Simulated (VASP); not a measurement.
Here is a VASP 6.6.1 calculation.

Contents of INCAR:

```
  PREC = Accurate
  ENCUT = 520
  EDIFF = 1E-6
  ISMEAR = 0
  SIGMA = 0.05
  LREAL = Auto
  LASPH = T
  NELM = 150
  ALGO = Normal
  ISIF = 2
  LWAVE = F
  LCHARG = F
  ISPIN = 2
  MAGMOM = 0 0 0 0 0 0 0 0 0 0 0 0 0 0 0 0 0 0 1
  LORBIT = 11
  GGA = PE
  IBRION = 2
  NSW = 80
  EDIFFG = -0.03
```

KPOINTS

```
regular mesh
0
Gamma
  2 2 1
```

POSCAR

```
GaC18
1.0
    7.3980000000      0.0000000000      0.0000000000
   -3.6990000000      6.4068560000      0.0000000000
    0.0000000000      0.0000000000     12.0000000000
C Ga
18 1
Direct
    0.0000000000      0.0000000000      0.0833333000
    0.2222222000      0.1111111000      0.0833333000
    0.0000000000      0.3333333000      0.0833333000
    0.2222222000      0.4444444000      0.0833333000
    0.0000000000      0.6666667000      0.0833333000
    0.2222222000      0.7777778000      0.0833333000
    0.3333333000      0.0000000000      0.0833333000
    0.5555556000      0.1111111000      0.0833333000
    0.3333333000      0.3333333000      0.0833333000
    0.5555556000      0.4444444000      0.0833333000
    0.3333333000      0.6666667000      0.0833333000
    0.5555556000      0.7777778000      0.0833333000
    0.6666667000      0.0000000000      0.0833333000
    0.8888889000      0.1111111000      0.0833333000
    0.6666667000      0.3333333000      0.0833333000
    0.8888889000      0.4444444000      0.0833333000
    0.6666667000      0.6666667000      0.0833333000
    0.8888889000      0.7777778000      0.0833333000
    0.1611374000      0.8550186000      0.2350000000
```

Potentials or basis: VASP PAW PBE potentials, release 64 (C, Ga_d).

The run is started by

```sh
$ cat potpaw_PBE.64/C/POTCAR potpaw_PBE.64/Ga_d/POTCAR > POTCAR
$ mpirun -np 4 vasp_std > vasp.out
```

Problem. What does it give for the energy gained by relaxing?

Solution. 44.1 meV/atom.

Problem. What does it give for the net moment?

Solution. 0.00 μB per cell.

Forces on the atoms (eV/Å):
```
C   -0.006  0.006  0.001
C    0.013  0.001  0.008
C    0.007 -0.002  0.003
C   -0.004  0.005 -0.001
C    0.012  0.001 -0.010
C   -0.009 -0.006 -0.020
C   -0.010  0.004 -0.017
C    0.002 -0.001  0.004
C    0.000  0.006  0.003
C    0.006 -0.003 -0.001
C    0.002 -0.002 -0.002
C   -0.001  0.001 -0.002
C    0.006 -0.005  0.004
C   -0.007  0.003 -0.004
C   -0.002 -0.004  0.007
C    0.004 -0.001  0.006
C   -0.005  0.000  0.001
C   -0.005 -0.004  0.005
Ga  -0.002  0.001  0.014
```

Caveat: the k points lie up to 0.49 Å⁻¹ apart; there is no dipole correction, which matters where the two faces differ.

The PBE relaxation behind this (19 atoms in its input) took 46 min of wall time on 4 MPI ranks of Intel Xeon 6975P-C (Granite Rapids). The host was shared, so the time is rough.
